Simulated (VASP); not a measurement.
# MoS2: single point with PBEsol

Crystal: MoS2.

```
CELL_PARAMETERS angstrom
3.22747 0.00000 0.00000
-1.61373 2.79507 0.00000
0.00000 0.00000 6.31247
ATOMIC_POSITIONS crystal
Mo 0.00000 0.00000 0.50000
S 0.33333 0.66667 0.25532
S 0.66667 0.33333 0.74468
```

- Program: VASP 6.6.1
- Task: single point
- Functional: PBEsol
- Potentials or basis: VASP PAW PBE potentials, release 64 (Mo_sv, S)
- Cutoff: 500 eV
- k mesh: 8 × 8 × 4
- Occupations: gaussian, width 0.1 eV
- Spin: no spin polarisation
- Dipole correction: no
- Further INCAR settings: ALGO = Normal; EDIFF = 1e-06; NBANDS = 20

```yaml
Pressure: -3.4 GPa
Largest_force: 0.013 eV/Å
Band_gap_on_the_k_mesh: zero (bands 13 and 14 overlap by 0.55 eV)
```

Forces on the atoms (eV/Å):
```
Mo   0.000  0.000  0.000
S    0.000  0.000 -0.013
S    0.000  0.000  0.013
```

Stress tensor (GPa, compression positive):
```
-4.48  0.00  0.00
 0.00 -4.48  0.00
 0.00  0.00 -1.20
```

Levels at points of the mesh, in eV from the Fermi level:
| k point | band 9 | band 10 | band 11 | band 12 | band 13 | band 14 | band 15 | band 16 | band 17 | band 18 |
| --- | --- | --- | --- | --- | --- | --- | --- | --- | --- | --- |
| (0.00, 0.00, 0.00) | -4.04 | -1.83 | -1.09 | -0.96 | -0.96 | -0.31 | -0.31 | 3.21 | 3.21 | 5.98 |
| (0.50, 0.00, 0.00) | -4.77 | -4.10 | -3.20 | -1.77 | -1.74 | 0.94 | 1.71 | 3.64 | 3.78 | 5.53 |
| (0.00, 0.00, 0.50) | -4.03 | -3.61 | -0.96 | -0.96 | -0.37 | -0.37 | -0.08 | 3.37 | 3.37 | 5.96 |
| (0.50, 0.00, 0.50) | -4.77 | -4.15 | -2.40 | -2.12 | -1.61 | 0.94 | 1.73 | 3.31 | 4.48 | 4.81 |

It took 27 s on 1 thread of Intel Xeon 8481C, with other jobs on the host, peak memory 0.19 GiB.

Caveat: the cell stands under tension; the PAW data sets were made with another functional, which shifts forces and pressure a little; this functional lacks dispersion, which binds layers or chains, so the pressure and a relaxed spacing across them are unreliable.
